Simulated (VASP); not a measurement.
Wanted: the native input for a VASP 6.6.1 run.

```
Task                   : single point
Functional             : PBE
Potentials or basis    : VASP PAW PBE potentials, release 64 (Si, B)
Cutoff                 : 500 eV
k mesh                 : 4 × 4 × 4
Occupations            : gaussian, width 0.2 eV
Spin                   : no spin polarisation
Dipole correction      : no
Further INCAR settings : ALGO = Normal; EDIFF = 1e-06; NBANDS = 25
```

The structure of Si3B lies in POSCAR:

```
Si3B
1.0
    6.4194698735      0.0000000000      0.0000000000
    0.0000000000      6.4194698735      0.0000000000
    0.0000000000      0.0000000000      6.4194698735
Si B
6 2
Direct
    0.8119297810      0.5000000000      0.5000000000
    0.1880702190      0.5000000000      0.5000000000
    0.5000000000      0.8119297810      0.5000000000
    0.5000000000      0.1880702190      0.5000000000
    0.5000000000      0.5000000000      0.8119297810
    0.5000000000      0.5000000000      0.1880702190
    0.0000000000      0.0000000000      0.0000000000
    0.5000000000      0.5000000000      0.5000000000
```

The cell was generated, and may not be a known phase.

These files were run (other wordings do the same):

INCAR

```
SYSTEM = Si3B
PREC = Accurate
ENCUT = 500
EDIFF = 1E-6
ISMEAR = 0
SIGMA = 0.2
LREAL = .FALSE.
LASPH = .TRUE.
NELM = 120
ALGO = Normal
ISIF = 2
LWAVE = .FALSE.
LCHARG = .TRUE.
GGA = PE
LELF = .TRUE.
LVHAR = .TRUE.
NBANDS = 25
GGA_COMPAT = .FALSE.
```

KPOINTS

```
Automatic mesh
0
G
  4 4 4
  0 0 0
```

Potentials or basis: VASP PAW PBE potentials, release 64 (Si, B).

The run is started by

```sh
$ cat potpaw_PBE.64/Si/POTCAR potpaw_PBE.64/B/POTCAR > POTCAR
$ mpirun -np 1 vasp_std > vasp.out
```

Results of the run:

```
Pressure               : 0.1 GPa
Largest force          : 0.030 eV/Å
Band gap on the k mesh : zero (bands 15 and 16 overlap by 0.69 eV)
```

It took 55 s on 1 thread of Intel Xeon 8481C (shared host), peak memory 0.34 GiB.
